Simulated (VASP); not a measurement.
SiS2, 3 atoms in the cell. The cell holds a slab with vacuum, 3 atoms: a = 3.134 Å, b = 3.134 Å, c = 18.000 Å, α = 90.00°, β = 90.00°, γ = 120.00°. 

```yaml
Program: VASP 6.6.1
Task: single point
Functional: HSE06
Potentials_or_basis: VASP PAW PBE potentials, release 64 (Si, S)
Cutoff: 400 eV
k_mesh: 6 × 6 × 1
Occupations: fermi-dirac, width 0.05 eV
Spin: no spin polarisation
Dipole_correction: no
Grid_for_exact_exchange_PRECFOCK: Normal
Further_INCAR_settings: ALGO = Normal; EDIFF = 1e-06; NBANDS = 15
Share_of_exact_exchange: 0.25
Screening_parameter: 0.2079 1/Å
```

Potentials or basis: VASP PAW PBE potentials, release 64 (Si, S).

Run with:

```sh
$ cat potpaw_PBE.64/Si/POTCAR potpaw_PBE.64/S/POTCAR > POTCAR
$ cp INCAR.step1 INCAR
$ mpirun -np 1 vasp_std > vasp.out
$ cp INCAR.step2 INCAR
$ mpirun -np 1 vasp_std > vasp.out
```

Hardware: 1 thread of Intel(R) Xeon(R) Processor (Emerald Rapids), on a shared host.

Task: Estimate the wall time of this run.

Result: Run time: 2.7 min on 1 thread of Intel(R) Xeon(R) Processor (Emerald Rapids) (shared host), peak memory 0.31 GiB. Counts: k points 7.
